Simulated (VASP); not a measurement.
Set up this calculation in VASP 6.6.1, as the native input.

```yaml
Task: single point
Functional: PBE
Potentials_or_basis: VASP PAW PBE potentials, release 64 (Fe)
Cutoff: 520 eV
k_mesh: 24 × 24 × 13
Occupations: fermi-dirac, width 0.1 eV
Spin: no spin polarisation
Dipole_correction: no
Further_INCAR_settings: ALGO = Normal; EDIFF = 1e-06; NBANDS = 15
```

The structure of Fe lies in POSCAR:

```
Fe
1.0
    2.5255152776      0.0000000000      0.0000000000
   -1.2627576388      2.1871603880      0.0000000000
    0.0000000000      0.0000000000      3.9937266153
Fe
2
Direct
    0.3333333333      0.6666666667      0.2500000000
    0.6666666667      0.3333333333      0.7500000000
```

This isn't the form of Fe at room conditions, which is bcc.

The input as run:

INCAR

```
ALGO = Normal ; EDIFF = 1E-6
ENCUT = 520 ; GGA = PE
ISIF = 2 ; ISMEAR = -1
LASPH = True ; LCHARG = False
LREAL = False ; LWAVE = False
NBANDS = 15 ; NELM = 80
PREC = Accurate ; SIGMA = 0.1
```

KPOINTS

```
k-points
0
Gamma
  24 24 13
```

Potentials or basis: VASP PAW PBE potentials, release 64 (Fe).

Run with:

```console
$ cat potpaw_PBE.64/Fe/POTCAR > POTCAR
$ mpirun -np 1 vasp_std > vasp.out
```

Results of the run:

The pressure is -18.8 GPa and the band gap on the k mesh is zero (bands 8 and 9 overlap by 1.67 eV).

Caveat: the cell stands under tension; the run has no spin polarisation.

Wall time 52 s on 1 thread of Intel(R) Xeon(R) 6975P-C (Granite Rapids) (shared host), peak memory 0.23 GiB.
